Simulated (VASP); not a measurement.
Write the native input for VASP 6.6.1 that does the following.

| Quantity | Value |
| --- | --- |
| Task | single point |
| Functional | PBE |
| Potentials or basis | VASP PAW PBE potentials, release 64 (Cu, O, Cr_pv) |
| Cutoff | 600 eV |
| k mesh | 8 × 8 × 8 |
| Occupations | fermi-dirac, width 0.02 eV |
| Spin | collinear spin, ferromagnetic start |
| Starting moments | [1.0, 0.0, 0.0, 3.0] μB |
| Hubbard terms | Cr d U = 5.8 eV, Cu d U = 6.7 eV |
| Dipole correction | no |
| Further INCAR settings | ALGO = Normal; EDIFF = 1e-06; NBANDS = 30; ISYM = 0 |

The structure of CrCuO2 lies in POSCAR:

```
CrCuO2
1.0
    1.4867000100      0.8583466500      5.7000000000
   -1.4867000100      0.8583466500      5.7000000000
    0.0000000000     -1.7166933100      5.7000000000
Cu O Cr
1 2 1
Direct
    0.0000000000      0.0000000000      0.0000000000
    0.1079200000      0.1079200000      0.1079200000
    0.8920800000      0.8920800000      0.8920800000
    0.5000000000      0.5000000000      0.5000000000
```

These files were run (other wordings do the same):

INCAR

```
SYSTEM = CrCuO2
PREC = Accurate ; ENCUT = 600
EDIFF = 1E-6 ; ISMEAR = -1
SIGMA = 0.02 ; LREAL = .FALSE.
LASPH = .TRUE. ; NELM = 200
ALGO = Normal ; ISIF = 2
LWAVE = .FALSE. ; LCHARG = .FALSE.
ISPIN = 2 ; MAGMOM = 1 0 0 3
LORBIT = 11 ; LMAXMIX = 4
LDAU = .TRUE. ; LDAUTYPE = 2
LDAUL = 2 -1 2 ; LDAUU = 6.7 0 5.8
LDAUJ = 0 0 0 ; LDAUPRINT = 1
GGA = PE ; ISYM = 0
NBANDS = 30 ; GGA_COMPAT = .FALSE.
```

KPOINTS

```
regular mesh
0
G
  8 8 8
  0 0 0
```

Potentials or basis: VASP PAW PBE potentials, release 64 (Cu, O, Cr_pv).

Launch:

```sh
$ cat potpaw_PBE.64/Cu/POTCAR potpaw_PBE.64/O/POTCAR potpaw_PBE.64/Cr_pv/POTCAR > POTCAR
$ mpirun -np 1 vasp_std > vasp.out
```

Results of the run:

```
Pressure                                              : 10.8 GPa
Largest force                                         : 0.746 eV/Å
Band gap on the k mesh                                : 2.55 eV (least direct gap 3.10 eV)
Net moment                                            : 3.00 μB per cell
Site moments                                          : Cu +0.01; O -0.04; Cr +3.01 μB
Valence electrons inside the program's atomic spheres : Cu 10.14; O 5.08; Cr 10.67
```

Caveat: the stress differs along the axes, from 7 to 13 GPa; an empty level that is flat over the whole mesh can mark a ghost state of the potentials, or a narrow d or f band.

Wall time 18 min on 1 thread of Intel(R) Xeon(R) 6975P-C (Granite Rapids), on a shared host, peak memory 0.88 GiB.
